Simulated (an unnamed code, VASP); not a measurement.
# One calculation of ZrO2, two programs

```
CELL_PARAMETERS angstrom
1.79636 1.03713 2.94308
-1.79636 1.03713 2.94308
0.00000 -2.07426 2.94308
ATOMIC_POSITIONS crystal
Zr 0.50000 0.50000 0.50000
O 0.74984 0.74984 0.74984
O 0.25016 0.25016 0.25016
```

Alike in both runs: functional PBE; dispersion D3(BJ); k mesh 6 × 6 × 6; occupations gaussian, width 0.1 eV; no spin polarisation.

The unnamed code relaxed the structure, and its values are those at the end. VASP's run is a single point on that final structure, the one shown.

```csv
,VASP,unnamed code
version,VASP 6.6.1,unnamed code
potentials or method,"VASP PAW PBE potentials, release 64 (Zr_sv, O), cutoff 600 eV","scalar-relativistic, plane waves, PAW"
valence electrons in the cell,24,24
```

The unnamed code gave:

```
gap on the k mesh at the Fermi level (eV) : 3.37
least direct gap on the mesh (eV)         : 3.81
pressure (GPa)                            : 0.2
```

Task: Estimate VASP's values.

Result: gap on the k mesh at the Fermi level (eV): 3.36; least direct gap on the mesh (eV): 3.80; pressure (GPa): 0.3.

Run times:

- unnamed code: 12 s of wall time on 1 thread of an Intel Xeon 6975P-C (Granite Rapids), started by `dft run input.yaml --threads 1 --pin off --max-ram 2048MiB --backend cpu --events-out ev --progress --plain --runs-dir out`.

Each run was timed once on a host shared with other jobs, which can slow it. The unnamed code's time covers its whole relaxation, of 16 steps. The unnamed code was a development build.
